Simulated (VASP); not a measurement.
Here is a VASP 6.6.1 calculation.

INCAR

```
SYSTEM = Rb
  PREC = Accurate
  ENCUT = 500
  EDIFF = 1E-6
  ISMEAR = -1
  SIGMA = 0.1
  LREAL = .FALSE.
  LASPH = .TRUE.
  NELM = 120
  ALGO = Normal
  ISIF = 2
  LWAVE = .FALSE.
  LCHARG = .FALSE.
  GGA = PS
  NBANDS = 10
  GGA_COMPAT = .FALSE.
```

Contents of KPOINTS:

```
Automatic mesh
0
G
  8 8 8
  0 0 0
```

Contents of POSCAR:

```
Rb
1.0
   -0.0181994234      3.6398846700      3.6398846700
    3.6398846700     -0.0181994234      3.6398846700
    3.6216852466      3.6216852466      0.0000000000
Rb
1
Direct
    0.0000000000      0.0000000000      0.0000000000
```

Potentials or basis: VASP PAW PBE potentials, release 64 (Rb_sv).

Command:

```bash
$ cat potpaw_PBE.64/Rb_sv/POTCAR > POTCAR
$ mpirun -np 1 vasp_std > vasp.out
```

Q: What does it give for the band gap on the k mesh?

A: Zero (an odd number of electrons rules out a gap without spin polarisation).

Q: What does it give for the pressure?

A: -0.2 GPa.

Caveat: the PAW data sets were made with another functional, which shifts forces and pressure a little.

Run time: the PBEsol single point behind this took 1.9 min on one MPI rank of Intel Xeon (Emerald Rapids). The host was shared, so the time is rough.
